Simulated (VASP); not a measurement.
A run of VASP 6.6.1 is set up as follows.

The input INCAR:

```
SYSTEM = Bi4C
PREC = Accurate
ENCUT = 520
EDIFF = 1E-6
ISMEAR = 0
SIGMA = 0.1
LREAL = .FALSE.
LASPH = .TRUE.
NELM = 60
ALGO = Normal
ISIF = 2
LWAVE = .FALSE.
LCHARG = .FALSE.
GGA = PE
NBANDS = 40
```

KPOINTS

```
Automatic mesh
0
G
  4 4 4
  0 0 0
```

File POSCAR:

```
Bi4C
1.0
    5.4289253000      0.0000000000      0.0000000000
    0.0000000000      5.4289253000      0.0000000000
    0.0000000000      0.0000000000      5.4289253000
Bi C
4 1
Direct
    0.5000000000      0.0000000000      0.0000000000
    0.0000000000      0.5000000000      0.0000000000
    0.0000000000      0.0000000000      0.5000000000
    0.0000000000      0.0000000000      0.0000000000
    0.5000000000      0.5000000000      0.5000000000
```

Potentials or basis: VASP PAW PBE potentials, release 64 (Bi_d, C).

The run is started by

```console
$ cat potpaw_PBE.64/Bi_d/POTCAR potpaw_PBE.64/C/POTCAR > POTCAR
$ mpirun -np 1 vasp_std > vasp.out
```

Problem. What does it give for the band gap on the k mesh?

Solution. Zero (bands 32 and 33 overlap by 0.93 eV).

Problem. Predict the pressure.

Solution. 13.2 GPa.

Caveat: the cell stands under pressure; spin-orbit coupling is left out, which moves the levels of the heavy elements.

The PBE single point behind this (5 atoms in its input) took 32 s of wall time on one MPI rank of Intel Xeon 8481C. The host was shared with other jobs.
